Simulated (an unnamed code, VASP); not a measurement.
Given: the input of a run of the unnamed code on Ta3AsAu2O13.

input.yaml

```yaml
crystal:
  lattice:
    - [5.72385, -0.00745, -0.00403]
    - [1.30279, 6.25499, 0.00561]
    - [0.27574, 1.30074, 8.36754]
  atoms:
    - { symbol: Ta, position: [0.21713, 0.30521, 0.58431] }
    - { symbol: Ta, position: [0.03325, 0.11123, 0.99855] }
    - { symbol: Ta, position: [0.58248, 0.62145, 0.50482] }
    - { symbol: As, position: [0.58707, 0.89691, 0.83049] }
    - { symbol: Au, position: [0.58004, 0.09228, 0.18613] }
    - { symbol: Au, position: [0.04485, 0.82077, 0.44682] }
    - { symbol: O, position: [0.66201, 0.69726, 0.71088] }
    - { symbol: O, position: [0.51632, 0.13418, 0.69625] }
    - { symbol: O, position: [0.85098, 0.88773, 0.91932] }
    - { symbol: O, position: [0.34466, 0.87003, 0.94651] }
    - { symbol: O, position: [0.73015, 0.2924, 0.03095] }
    - { symbol: O, position: [0.24622, 0.21809, 0.11075] }
    - { symbol: O, position: [0.129, 0.09398, 0.49104] }
    - { symbol: O, position: [0.48032, 0.38887, 0.43499] }
    - { symbol: O, position: [0.05966, 0.26685, 0.78594] }
    - { symbol: O, position: [0.9333, 0.5324, 0.45645] }
    - { symbol: O, position: [0.49975, 0.85161, 0.34971] }
    - { symbol: O, position: [0.25256, 0.62988, 0.62473] }
    - { symbol: O, position: [0.91878, 0.95175, 0.22636] }
kpoints:
  mp_grid: { grid: [3, 3, 2] }
scf:
  occupations: { method: fermi_dirac, width: 0.05 }
hamiltonian:
  xc: pbe
  pseudopotentials: { kind: all_electron, datasets: crystal }
output:
  forces: true
  stress: true
relax:
  f_tol: 0.02
  max_steps: 60
  cell: {}
```

Potentials or basis: all-electron PAW datasets made for the crystal.

Launch:

```bash
$ dft run input.yaml --threads 8 --pin off --max-ram 24576MiB --backend cpu --events-out ev --progress --plain --runs-dir out
```

Question: Translate it to VASP 6.6.1. Potentials there: VASP PAW PBE potentials, release 64 (Ta_pv, As, Au, O).

Answer: As run (the cutoff follows the program's own potentials):

The input INCAR:

```
PREC = Accurate
ENCUT = 600
EDIFF = 1E-7
ISMEAR = -1
SIGMA = 0.05
LREAL = F
LASPH = T
NELM = 120
ALGO = Normal
ISIF = 3
LWAVE = F
LCHARG = F
GGA = PE
IBRION = 2
NSW = 80
EDIFFG = -0.02
GGA_COMPAT = F
NELMIN = 4
```

Contents of KPOINTS:

```
Automatic mesh
0
Gamma
  3 3 2
```

POSCAR

```
Ta3AsAu2O13
1.0
    5.7238500000     -0.0074500000     -0.0040300000
    1.3027900000      6.2549900000      0.0056100000
    0.2757400000      1.3007400000      8.3675400000
Ta As Au O
3 1 2 13
Direct
    0.2171300000      0.3052100000      0.5843100000
    0.0332500000      0.1112300000      0.9985500000
    0.5824800000      0.6214500000      0.5048200000
    0.5870700000      0.8969100000      0.8304900000
    0.5800400000      0.0922800000      0.1861300000
    0.0448500000      0.8207700000      0.4468200000
    0.6620100000      0.6972600000      0.7108800000
    0.5163200000      0.1341800000      0.6962500000
    0.8509800000      0.8877300000      0.9193200000
    0.3446600000      0.8700300000      0.9465100000
    0.7301500000      0.2924000000      0.0309500000
    0.2462200000      0.2180900000      0.1107500000
    0.1290000000      0.0939800000      0.4910400000
    0.4803200000      0.3888700000      0.4349900000
    0.0596600000      0.2668500000      0.7859400000
    0.9333000000      0.5324000000      0.4564500000
    0.4997500000      0.8516100000      0.3497100000
    0.2525600000      0.6298800000      0.6247300000
    0.9187800000      0.9517500000      0.2263600000
```

Potentials or basis: VASP PAW PBE potentials, release 64 (Ta_pv, As, Au, O).

The run is started by

```sh
$ cat potpaw_PBE.64/Ta_pv/POTCAR potpaw_PBE.64/As/POTCAR potpaw_PBE.64/Au/POTCAR potpaw_PBE.64/O/POTCAR > POTCAR
$ mpirun -np 1 vasp_std > vasp.out
```

Both were run:

|  | VASP | unnamed code | unnamed code less VASP |
| --- | --- | --- | --- |
| gap on the k mesh at the Fermi level, each at its own relaxed structure (eV) | 1.29 | 1.33 | +0.039 |
| relaxed volume (Å³/atom) | 15.76 | 15.78 | +0.020 |
| relaxed length of the cell vector where the two differ most in proportion (Å) | 8.465 | 8.475 | +0.0106 |

The unnamed code ran all-electron here, and VASP with PAW potentials.

Neither program's run includes spin-orbit coupling.

Time and hardware:

|  | unnamed code | VASP |
| --- | --- | --- |
| wall time | 5.9 min | not given |
| run on | 8 threads | 1 core |
| processor | AMD EPYC 7R43 (Zen 3) | Intel Xeon 6975P-C (Granite Rapids) |
| launch command | `dft run input.yaml --threads 8 --pin off --max-ram 24576MiB --backend cpu --events-out ev --progress --plain --runs-dir out` | `mpirun -np 1 vasp_std > vasp.out` |

Each run was timed once on a host shared with other jobs, which can slow it. The unnamed code's time covers its whole relaxation, of 3 steps. The unnamed code was a development build. These times show the scale of the cost.
